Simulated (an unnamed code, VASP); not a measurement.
# K2As3 in VASP and in the unnamed code

```xyz
5
Lattice="3.9583 0.0000 0.0000 -1.9792 3.4280 0.0000 0.0000 0.0000 11.5251" Properties=species:S:1:pos:R:3 pbc="T T T"
K     0.0000    2.2853    2.4025
K     1.9792    1.1427    9.1226
As    0.0000    0.0000    0.0000
As    0.0000    2.2853    6.3323
As    1.9792    1.1427    5.1928
```

Alike in both runs: functional PBE; k mesh 12 × 12 × 4; occupations gaussian, width 0.1 eV; no spin polarisation.

The unnamed code relaxed the structure, and its values are those at the end. VASP's run is a single point on that final structure, the one shown.

|  | VASP | unnamed code |
| --- | --- | --- |
| version | VASP 6.6.1 | unnamed code |
| potentials or method | VASP PAW PBE potentials, release 64 (K_sv, As) | scalar-relativistic, plane waves, PAW |
| plane-wave cutoff (eV) | 520 | 420 |
| valence electrons in the cell | 33 | 63 |

The unnamed code gave:

| Item | Value |
| --- | --- |
| gap on the k mesh at the Fermi level (eV) | none |
| pressure (GPa) | 0.0 |
| rms of the force components (eV/Å) | 0.001 |

Task: What did VASP give for the same quantities?

Result: gap on the k mesh at the Fermi level (eV): none; pressure (GPa): 0.1; rms of the force components (eV/Å): 0.011.

A gap of «none» marks a metal or a gap that the smearing closes. VASP's potentials hold 33 valence electrons a cell and the unnamed code's 63, so a difference there can come from the potentials and not from the codes.

How long it took:

|  | VASP | unnamed code |
| --- | --- | --- |
| wall time | not given | 129 s |
| run on | 1 core | 1 thread |
| processor | Intel Xeon Platinum 8259CL (Skylake/Cascade Lake) | Arm Neoverse V2 |
| launch command | `mpirun -np 1 vasp_std > vasp.out` | `dft run input.yaml --threads 1 --pin off --max-ram 2560MiB --backend cpu --events-out ev --progress --plain --runs-dir out` |

Each time is that of a single run on a host shared with other jobs, which can slow it. The unnamed code's time covers its whole relaxation, of 6 steps. The unnamed code was a development build. These times show the scale of the cost.
